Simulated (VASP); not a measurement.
Wanted: the native input for a VASP 6.6.1 run.

```
Task                   : relaxation of cell and atoms
Functional             : PBE
Dispersion             : D3(BJ)
Potentials or basis    : VASP PAW PBE potentials, release 64 (Si, C)
Cutoff                 : 600 eV
k mesh                 : 16 × 16 × 16
Occupations            : gaussian, width 0.02 eV
Spin                   : no spin polarisation
Target pressure        : 30 GPa
Dipole correction      : no
Further INCAR settings : ALGO = Normal; EDIFF = 1e-07; IBRION = 2; EDIFFG = -0.004; NSW = 70; ISIF = 3
```

The structure of SiC lies in POSCAR:

```
SiC
1.0
    0.0000000000      2.0192434237      2.0192434237
    2.0192434237      0.0000000000      2.0192434237
    2.0192434237      2.0192434237      0.0000000000
Si C
1 1
Direct
    0.0000000000      0.0000000000      0.0000000000
    0.2500000000      0.2500000000      0.2500000000
```

One way to write it, as run:

INCAR

```
PREC = Accurate
ENCUT = 600
EDIFF = 1E-7
ISMEAR = 0
SIGMA = 0.02
LREAL = F
LASPH = T
NELM = 120
ALGO = Normal
ISIF = 3
LWAVE = F
LCHARG = F
GGA = PE
IVDW = 12
IBRION = 2
NSW = 70
EDIFFG = -0.004
PSTRESS = 300.0
GGA_COMPAT = F
NELMIN = 4
```

KPOINTS

```
regular mesh
0
Gamma
  16 16 16
```

Potentials or basis: VASP PAW PBE potentials, release 64 (Si, C).

Run with:

```sh
$ cat potpaw_PBE.64/Si/POTCAR potpaw_PBE.64/C/POTCAR > POTCAR
$ mpirun -np 1 vasp_std > vasp.out
```

Results of the run:

```
Relaxed volume                                             : 9.21 Å³/atom
Relaxed cell                                               : a = 2.964 Å, b = 2.964 Å, c = 2.964 Å, α = 60.00°, β = 60.00°, γ = 60.00°
Space group after relaxing (to 0.1 Å)                      : F-43m (No. 216)
Energy change on relaxing (the run minimises the enthalpy) : -306.6 meV/atom
Ionic steps                                                : 18
Pressure after relaxing                                    : 30.0 GPa
Band gap on the k mesh                                     : 1.24 eV (least direct gap 4.65 eV)
Dispersion energy per atom                                 : -0.338 eV
```

Caveat: the cell is relaxed towards a set pressure, so the run minimises the enthalpy, not the energy.

Run time: 92 s on 1 thread of Intel Xeon 8481C, with other jobs on the host, peak memory 0.16 GiB.
